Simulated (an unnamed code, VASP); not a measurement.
## MoS2: VASP beside the unnamed code

```
Mo S
1.0
     3.14972    0.00000    0.00000
    -1.57486    2.72774    0.00000
     0.00000    0.00000    6.81373
Mo S
1 2
Direct
  0.00000 0.00000 0.00000
  0.33333 0.66667 0.23567
  0.33333 0.66667 0.76433
```

Alike in both runs: task single point; functional PBE; dispersion D3(BJ); k mesh 12 × 12 × 4; occupations gaussian, width 0.05 eV; non-collinear spin, spin-orbit coupling.

|  | VASP | unnamed code |
| --- | --- | --- |
| version | VASP 6.6.1 | unnamed code |
| potentials or method | VASP PAW PBE potentials, release 64 (Mo_sv, S) | scalar-relativistic, plane waves, PAW |
| plane-wave cutoff (eV) | 500 | 420 |
| valence electrons in the cell | 26 | 26 |

The unnamed code gave:

```
pressure (GPa)                                                : -3.5
traceless stress, the component that is largest in VASP (GPa) : -2.99
rms of the force components (eV/Å)                            : 0.318
```

What did VASP give for the same quantities?

Pressure (GPa): -3.6; traceless stress, the component that is largest in VASP (GPa): -3.04; rms of the force components (eV/Å): 0.322.

Atom by atom the forces differ by 0.004 eV/Å (rms over components).

Time and hardware:

|  | VASP | unnamed code |
| --- | --- | --- |
| wall time | not given | 6.5 s |
| run on | 1 core | 1 thread |
| processor | virtual AMD Turin | AMD EPYC 9R45 (Zen 5) |
| launch command | `mpirun -np 1 vasp_ncl > vasp.out` | `dft run input.yaml --threads 1 --pin off --max-ram 2560MiB --backend cpu --events-out ev --progress --plain --runs-dir out` |

Each time is that of a single run on a shared host, so it is rough. A time includes anything else that the run computed. The unnamed code was a development build.
